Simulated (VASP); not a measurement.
# Ta (P6_3/mmc) in VASP: further runs

The runs below take Ta through single point, with r2SCAN.

Program: VASP 6.6.1. These are calculated values, not measurements. Logs are shortened: lines on timing, memory, paths and dates and some standing lists are left out, and cuts for length are marked.

### 1 The cell of the first run

Symmetry: P6_3/mmc, No. 194, hexagonal system. Conventional cell: a = 2.888 Å, b = 2.888 Å, c = 5.118 Å, α = 90.00°, β = 90.00°, γ = 120.00°. Within 3.8 Å of Ta (site symmetry -6m2) lie 12 Ta at 2.89 to 3.05 Å.

This isn't the form of Ta at room conditions, which is bcc.

### 2 Single point, r2SCAN

Contents of POSCAR:

```
Ta
1.0
    2.8879886106      0.0000000000      0.0000000000
   -1.4439943053      2.5010715026      0.0000000000
    0.0000000000      0.0000000000      5.1181138697
Ta
2
Direct
    0.6666666667      0.3333333333      0.7500000000
    0.3333333333      0.6666666667      0.2500000000
```

Contents of INCAR.step1:

```
SYSTEM = Ta
PREC = Accurate
ENCUT = 520
ISMEAR = 0
SIGMA = 0.1
LREAL = .FALSE.
LASPH = .TRUE.
NELM = 60
NBANDS = 18
GGA = PE
ALGO = Normal
EDIFF = 1E-4
LWAVE = .TRUE.
LCHARG = .FALSE.
```

Contents of INCAR.step2:

```
SYSTEM = Ta
PREC = Accurate
ENCUT = 520
EDIFF = 1E-6
ISMEAR = 0
SIGMA = 0.1
LREAL = .FALSE.
LASPH = .TRUE.
NELM = 60
ALGO = Normal
ISIF = 2
LWAVE = .FALSE.
LCHARG = .FALSE.
METAGGA = R2SCAN
LMIXTAU = .TRUE.
NBANDS = 18
ISTART = 1
```

Contents of KPOINTS:

```
Automatic mesh
0
G
  18 18 8
  0 0 0
```

Potentials or basis: VASP PAW PBE potentials, release 64 (Ta_pv).

Launch:

```
> cat potpaw_PBE.64/Ta_pv/POTCAR > POTCAR
> cp INCAR.step1 INCAR
> mpirun -np 1 vasp_std > vasp.out
> cp INCAR.step2 INCAR
> mpirun -np 1 vasp_std > vasp.out
```

OUTCAR:

```text
SYSTEM = Ta
   PREC = Accurate
   ENCUT = 520
   EDIFF = 1E-6
   ISMEAR = 0
   LREAL = .FALSE.
   LASPH = .TRUE.
   NELM = 60
   ISIF = 2
   METAGGA = R2SCAN
   ISTART = 1

 ion  position               nearest neighbor table
   1  0.667  0.333  0.750-   2 3.05   2 3.05   2 3.05   2 3.05   2 3.05   2 3.05
   2  0.333  0.667  0.250-   1 3.05   1 3.05   1 3.05   1 3.05   1 3.05   1 3.05

  LATTYP: Found a hexagonal cell.
 ALAT       =     2.8879886106
 C/A-ratio  =     1.7722070824

  Lattice vectors:

 A1 = (   2.8879886106,   0.0000000000,   0.0000000000)
 A2 = (  -1.4439943053,   2.5010715026,   0.0000000000)
 A3 = (   0.0000000000,   0.0000000000,   5.1181138697)

Analysis of symmetry for initial positions (statically):
=====================================================================
 Subroutine PRICEL returns:
 Original cell was already a primitive cell.

 Routine SETGRP: Setting up the symmetry group for a
 hexagonal supercell.

 Subroutine GETGRP returns: Found 24 space group operations
 (whereof 12 operations were pure point group operations)
 out of a pool of 24 trial point group operations.

The static configuration has the point symmetry D_3d.
 The point group associated with its full space group is D_6h.

Analysis of symmetry for dynamics (positions and initial velocities):
=====================================================================
 Subroutine PRICEL returns:
 Original cell was already a primitive cell.

 Routine SETGRP: Setting up the symmetry group for a
 hexagonal supercell.

 Subroutine GETGRP returns: Found 24 space group operations
 (whereof 12 operations were pure point group operations)
 out of a pool of 24 trial point group operations.

The dynamic configuration has the point symmetry D_3d.
 The point group associated with its full space group is D_6h.

 Subroutine INISYM returns: Found 24 space group operations
 (whereof 12 operations are pure point group operations),
 and found     1 'primitive' translations

----------------------------------------------------------------------------------------

                                     Primitive cell

  volume of cell :      36.9685

  direct lattice vectors                    reciprocal lattice vectors
     2.887988611  0.000000000  0.000000000     0.346261753  0.199914317  0.000000000
    -1.443994305  2.501071503  0.000000000     0.000000000  0.399828633  0.000000000
     0.000000000  0.000000000  5.118113870     0.000000000  0.000000000  0.195384477

  length of vectors
[... 81 lines left out ...]
   NELM   =     60;   NELMIN=  2; NELMDL=  0     # of ELM steps
   EDIFF  = 0.1E-05   stopping-criterion for ELM
   LREAL  =      F    real-space projection
   EDIFFG = 0.1E-04   stopping-criterion for IOM
   NSW    =      0    number of steps for IOM
   IBRION =     -1    ionic relax: 0-MD 1-quasi-New 2-CG
   NFREE  =      0    steps in history (QN), initial steepest desc. (CG)
   ISIF   =      2    stress and relaxation
   ISYM   =      2    0-nonsym 1-usesym 2-fastsym
   POTIM  = 0.5000    time-step for ionic-motion
   TEBEG  =    0.0;   TEEND  =   0.0 temperature during run
   PSTRESS=    0.0 pullay stress
   NELECT =      22.0000    total number of electrons
   NUPDOWN=      -1.0000    fix difference up-down
   EMIN   =  10.00;   EMAX   =-10.00  energy-range for DOS
   EFERMI =   0.00;   METHOD = LEGACY
   ISMEAR =     0;   SIGMA  =   0.10  broadening in eV -4-tet -1-fermi 0-gaus
   EFERMI_NEDOS =   21; number of points for ismear=-14 and -15
   IALGO  =     38    algorithm
   IMIX   =      4    mixing-type and parameters
     AMIX     =   0.40;   BMIX     =  1.00
     AMIX_MAG =   1.60;   BMIX_MAG =  1.00
  volume/ion in A,a.u.               =      18.48       124.74
  Fermi-wavevector in a.u.,A,eV,Ry     =   1.377015  2.602180 25.798949  1.896169
  Thomas-Fermi vector in A             =   2.502207
   LORBIT       =      0    0 simple, 1 ext, 2 COOP (PROOUT), +10 PAW based schemes
   METAGGA = R2SCAN    functional components
   LHFCALC =     F    Hartree Fock is set to
   AEXX    =    0.0000 exact exchange contribution
   IVDW    =     0    specifies the selected vdW correction
   LEPSILON=     F    determine dielectric tensor
   LRPA    =     F    only Hartree local field effects (RPA)
 non-spin polarized calculation
 Gauss-broadening in eV      SIGMA  =   0.10
  energy-cutoff  :      520.00
  volume of cell :       36.97
 maximum number of plane-waves:      1027
 NGX is ok and might be reduce to    24

 number of electron      22.0000002 magnetization

 Free energy of the ion-electron system (eV)
  ---------------------------------------------------
  ext. energy  EPLUGINS =         0.00000000
  ---------------------------------------------------
  free energy    TOTEN  =       -96.56289124 eV

  energy without entropy =      -96.55082088  energy(sigma->0) =      -96.55685606

 E-fermi :   5.5918     XC(G=0): -13.6026

 val. band max:        5.5913853992   @ k =   0.3333   0.1111   0.3750
 cond. band min:       5.5964290540   @ k =   0.2222   0.0556   0.3750
 fundamental gap:      0.0050436548
 Fermi energy:         5.5917967373

 k-point     1 :       0.0000    0.0000    0.0000
  band No.  band energies     occupation
      1     -30.2010      2.00000
      2     -29.2788      2.00000
      3     -29.1789      2.00000
      4     -29.1789      2.00000
      5     -29.0866      2.00000
      6     -29.0866      2.00000
[... 481 lines left out ...]
      5     -29.4278      2.00000
      6     -29.3862      2.00000
[... 10 lines left out ...]
     17      13.3161      0.00000
     18      15.0920      0.00000

 [... further k-points ...]

------------------------ aborting loop because EDIFF is reached ----------------------------------------

  FORCE on cell =-STRESS in cart. coord.  units (eV):
  Direction    XX          YY          ZZ          XY          YZ          ZX
  --------------------------------------------------------------------------------------
  -------------------------------------------------------------------------------------
  Total        0.1296652      0.1296652      0.1349341      0.0000000     -0.0000000     -0.0000000
  in kB        5.6195639      5.6195639      5.8479095      0.0000000     -0.0000000     -0.0000000
  external PRESSURE =       5.6956791 kB  Pullay stress =       0.0000000 kB

 VOLUME and BASIS-vectors are now :
 -----------------------------------------------------------------------------
  energy-cutoff  :      520.00
  volume of cell :       36.97
      direct lattice vectors                 reciprocal lattice vectors
     2.887988611  0.000000000  0.000000000     0.346261753  0.199914317  0.000000000
    -1.443994305  2.501071503  0.000000000     0.000000000  0.399828633  0.000000000
     0.000000000  0.000000000  5.118113870     0.000000000  0.000000000  0.195384477

 POSITION                                       TOTAL-FORCE (eV/Angst)
 -----------------------------------------------------------------------------------
      1.44399      0.83369      3.83859         0.000000      0.000000      0.000000
     -0.00000      1.66738      1.27953        -0.000000      0.000000      0.000000
 -----------------------------------------------------------------------------------
    total drift:                               -0.000000      0.000000     -0.000000

  FREE ENERGIE OF THE ION-ELECTRON SYSTEM (eV)
  ---------------------------------------------------
  free  energy   TOTEN  =       -96.5628912433 eV

  energy  without entropy=      -96.5508208829  energy(sigma->0) =      -96.55685606
```

It took 9.8 min on 1 thread of Intel Xeon 8259CL, shared host; peak memory 0.25 GiB.

What came out:

| Item | Value |
| --- | --- |
| Free energy | -96.5629 eV |
| Pressure | 0.6 GPa |
| Band gap on the k mesh | zero (bands 11 and 12 overlap by 2.23 eV) |

Levels at points of the mesh, in eV from the Fermi level:
```
           k point  band 9  band 10  band 11  band 12  band 13  band 14
(0.00, 0.00, 0.00)   -0.56    -0.27     0.68     0.68     1.29     1.29
(0.50, 0.00, 0.00)   -3.53    -0.63    -0.32     0.55     1.01     6.02
(0.00, 0.00, 0.50)   -1.29    -1.29     0.74     0.74     0.74     0.74
(0.50, 0.00, 0.50)   -2.43    -2.43     1.45     1.45     2.87     2.87
```

Caveat: the PAW data sets were made with another functional, which shifts forces and pressure a little; spin-orbit coupling is left out, which moves the levels of the heavy elements.

### 3 Single point, r2SCAN

POSCAR is that of step 2.

Contents of INCAR.step1:

```
ALGO = Normal ; EDIFF = 1E-4
ENCUT = 520 ; GGA = PE
ISMEAR = 0 ; LASPH = True
LCHARG = False ; LREAL = False
LWAVE = True ; NBANDS = 18
NELM = 60 ; PREC = Accurate
SIGMA = 0.15
```

Contents of INCAR.step2:

```
ALGO = Normal ; EDIFF = 1E-7
ENCUT = 520 ; ISIF = 2
ISMEAR = 0 ; ISTART = 1
LASPH = True ; LCHARG = True
LELF = True ; LMIXTAU = True
LREAL = False ; LVHAR = True
LWAVE = False ; METAGGA = R2SCAN
NBANDS = 18 ; NELM = 60
PREC = Accurate ; SIGMA = 0.15
```

Contents of KPOINTS:

```
k-points
0
Gamma
  24 24 12
```

Potentials or basis: VASP PAW PBE potentials, release 64 (Ta_pv).

Launch:

```
> cat potpaw_PBE.64/Ta_pv/POTCAR > POTCAR
> cp INCAR.step1 INCAR
> mpirun -np 1 vasp_std > vasp.out
> cp INCAR.step2 INCAR
> mpirun -np 1 vasp_std > vasp.out
```

Run time: 22 min. Hardware: 1 thread of Intel Xeon 8259CL, shared host; peak memory 0.36 GiB.

The run converged. Its results:

| Quantity | Value |
| --- | --- |
| Free energy | -96.5684 eV |
| Pressure | 0.6 GPa |
| Band gap on the k mesh | zero (bands 11 and 12 overlap by 2.24 eV) |

Levels at points of the mesh, in eV from the Fermi level:
```csv
k point,band 7,band 8,band 9,band 10,band 11,band 12,band 13,band 14,band 15,band 16
"(0.00, 0.00, 0.00)",-8.69,-5.20,-0.56,-0.27,0.69,0.69,1.30,1.30,3.26,3.26
"(0.50, 0.00, 0.00)",-4.28,-4.10,-3.52,-0.62,-0.31,0.55,1.02,6.02,6.79,7.10
"(0.00, 0.00, 0.50)",-6.73,-6.73,-1.29,-1.29,0.74,0.74,0.74,0.74,4.81,4.81
"(0.50, 0.00, 0.50)",-4.58,-4.58,-2.42,-2.42,1.46,1.46,2.87,2.87,5.91,5.91
```

Caveat: the PAW data sets were made with another functional, which shifts forces and pressure a little; spin-orbit coupling is left out, which moves the levels of the heavy elements.

### 4 Single point, r2SCAN

POSCAR is that of step 3.

Contents of INCAR.step1:

```
PREC = Accurate
ENCUT = 520
ISMEAR = 0
SIGMA = 0.15
LREAL = F
LASPH = T
NELM = 60
NBANDS = 18
GGA = PE
ALGO = Normal
EDIFF = 1E-4
LWAVE = T
LCHARG = F
```

Contents of INCAR.step2:

```
PREC = Accurate
ENCUT = 520
EDIFF = 1E-6
ISMEAR = 0
SIGMA = 0.15
LREAL = F
LASPH = T
NELM = 60
ALGO = Normal
ISIF = 2
LWAVE = F
LCHARG = F
METAGGA = R2SCAN
LMIXTAU = T
NBANDS = 18
ISTART = 1
```

Contents of KPOINTS:

```
regular mesh
0
Gamma
  24 24 14
```

Launch:

```
> cat potpaw_PBE.64/Ta_pv/POTCAR > POTCAR
> cp INCAR.step1 INCAR
> mpirun -np 1 vasp_std > vasp.out
> cp INCAR.step2 INCAR
> mpirun -np 1 vasp_std > vasp.out
```

Wall time 24 min (1 thread of Intel Xeon 8259CL, shared host); peak memory 0.39 GiB.

The run converged. Its results:

```yaml
Free_energy: -96.5684 eV
Pressure: 0.6 GPa
Band_gap_on_the_k_mesh: zero (bands 11 and 12 overlap by 2.24 eV)
```

Levels at points of the mesh, in eV from the Fermi level:
| k point | band 9 | band 10 | band 11 | band 12 | band 13 | band 14 |
| --- | --- | --- | --- | --- | --- | --- |
| (0.00, 0.00, 0.00) | -0.55 | -0.26 | 0.69 | 0.69 | 1.30 | 1.30 |
| (0.50, 0.00, 0.00) | -3.52 | -0.62 | -0.31 | 0.55 | 1.02 | 6.02 |
| (0.00, 0.00, 0.50) | -1.29 | -1.29 | 0.74 | 0.74 | 0.74 | 0.74 |
| (0.50, 0.00, 0.50) | -2.42 | -2.42 | 1.46 | 1.46 | 2.87 | 2.87 |

Caveat: the PAW data sets were made with another functional, which shifts forces and pressure a little; spin-orbit coupling is left out, which moves the levels of the heavy elements.

### 5 The runs side by side

```tsv
k mesh	smearing	gap on the mesh (eV)	pressure (GPa)
18 × 18 × 8	gaussian 0.1 eV	none	0.6
24 × 24 × 12	gaussian 0.15 eV	none	0.6
24 × 24 × 14	gaussian 0.15 eV	none	0.6
```

Alike in all rows: task single point; level r2SCAN; potentials or basis VASP PAW PBE potentials, release 64 (Ta_pv); no spin polarisation; cell as given; cutoff (eV) 520.

Caveats: the PAW data sets were made with another functional, which shifts forces and pressure a little; spin-orbit coupling is left out, which moves the levels of the heavy elements.

Total energies depend on the potentials used, so only differences within one code and one set of settings carry meaning.
